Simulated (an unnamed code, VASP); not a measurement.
# Two plane-wave programs on CsBr

```
Cs Br
1.0
     4.24021    0.00000    0.00000
     0.00000    4.24021    0.00000
     0.00000    0.00000    4.24021
Cs Br
1 1
Direct
  0.00000 0.00000 0.00000
  0.50000 0.50000 0.50000
```

Alike in both runs: functional PBEsol; k mesh 6 × 6 × 6; occupations gaussian, width 0.02 eV; no spin polarisation.

The unnamed code relaxed the structure, and its values are those at the end. VASP's run is a single point on that final structure, the one shown.

|  | VASP | unnamed code |
| --- | --- | --- |
| version | VASP 6.6.1 | unnamed code |
| potentials or method | VASP PAW PBE potentials, release 64 (Cs_sv, Br), cutoff 500 eV | scalar-relativistic, plane waves, PAW |
| valence electrons in the cell | 16 | 16 |

|  | VASP | unnamed code | unnamed code less VASP |
| --- | --- | --- | --- |
| gap on the k mesh at the Fermi level (eV) | 4.44 | 4.45 | +0.010 |
| least direct gap on the mesh (eV) | 4.44 | 4.45 | +0.010 |
| pressure (GPa) | 0.1 | 0.0 | -0.06 |

VASP's potentials were made for PBE, not for PBEsol. With one functional, cell and mesh, what is left measures potentials, basis and numerics.

Neither program's run includes spin-orbit coupling.

Cost of the runs:

|  | unnamed code | VASP |
| --- | --- | --- |
| wall time | 6.6 s | not given |
| run on | 1 thread | 1 core |
| processor | AMD EPYC 7R43 (Zen 3) | AMD EPYC 7R13 |
| launch command | `dft run input.yaml --threads 1 --pin off --max-ram 1228MiB --backend cpu --events-out ev --progress --plain --runs-dir out` | `mpirun -np 1 vasp_std > vasp.out` |

Each time is that of a single run on a shared host, so it is rough. The unnamed code's time covers its whole relaxation, of 4 steps. The unnamed code was a development build. These times show the scale of the cost.
